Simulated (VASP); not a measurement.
A run of VASP 6.6.1 is set up as follows.

The input INCAR:

```
SYSTEM = Fe2O3
PREC = Accurate ; ENCUT = 600
EDIFF = 1E-7 ; ISMEAR = -1
SIGMA = 0.05 ; LREAL = .FALSE.
LASPH = .TRUE. ; NELM = 200
ALGO = Normal ; ISIF = 3
LWAVE = .FALSE. ; LCHARG = .FALSE.
ISPIN = 2 ; MAGMOM = 3 3 3 3 0 0 0 0 0 0
LORBIT = 11 ; LMAXMIX = 4
GGA = PE ; IVDW = 13
IBRION = 2 ; NSW = 60
EDIFFG = -0.01 ; GGA_COMPAT = .FALSE.
NELMIN = 4 ; KPAR = 4
```

The input KPOINTS:

```
regular mesh
0
G
  7 7 7
  0 0 0
```

File POSCAR:

```
Fe2O3
1.0
    2.5190000000      1.4543453281      4.5906666667
   -2.5190000000      1.4543453281      4.5906666667
    0.0000000000     -2.9086906562      4.5906666667
Fe O
4 6
Direct
    0.3553000000      0.3553000000      0.3553000000
    0.1447000000      0.1447000000      0.1447000000
    0.6447000000      0.6447000000      0.6447000000
    0.8553000000      0.8553000000      0.8553000000
    0.5559000000      0.2500000000      0.9441000000
    0.2500000000      0.9441000000      0.5559000000
    0.9441000000      0.5559000000      0.2500000000
    0.4441000000      0.7500000000      0.0559000000
    0.7500000000      0.0559000000      0.4441000000
    0.0559000000      0.4441000000      0.7500000000
```

Potentials or basis: VASP PAW PBE potentials, release 64 (Fe, O).

Command:

```console
$ cat potpaw_PBE.64/Fe/POTCAR potpaw_PBE.64/O/POTCAR > POTCAR
$ mpirun -np 4 vasp_std > vasp.out
```

Problem. Estimate the net moment.

Solution. 4.00 μB per cell.

Problem. Predict the space group after relaxing (to 0.1 Å).

Solution. R-3c (No. 167).

Problem. What does it give for the relaxed volume?

Solution. 8.65 Å³/atom.

Problem. What does it give for the relaxed cell?

Solution. a = 5.199 Å, b = 5.199 Å, c = 5.199 Å, α = 54.42°, β = 54.42°, γ = 54.42°.

Step by step:
```tsv
step	energy change (eV)	largest force (eV/Å)	pressure (GPa)	volume (Å³)
1	0.0000	0.8656	-9.11	100.91
2	-0.1597	0.9807	-15.48	92.75
3	3.0694	2.2811	88.97	70.95
4	-0.5195	0.8847	-3.97	88.01
5	-0.5699	0.7181	3.58	85.55
6	-0.6507	0.2211	2.76	85.78
7	-0.6522	0.2177	2.81	85.75
8	-0.6512	0.0944	-4.52	87.95
9	-0.6680	0.0580	-0.90	86.82
10	-0.6744	0.0654	-0.14	86.52
11	-0.6748	0.0889	0.15	86.42
12	-0.6765	0.0145	0.09	86.45
13	-0.6765	0.0044	0.07	86.46
```

Caveat: the run started ferromagnetic, and an antiferromagnetic order may lie lower in energy.

Timing: the PBE+D4 cell relaxation behind this (10 atoms in its input) took 80 min of wall time on 4 MPI ranks of virtual AMD Turin. The host was shared, so the time is rough.
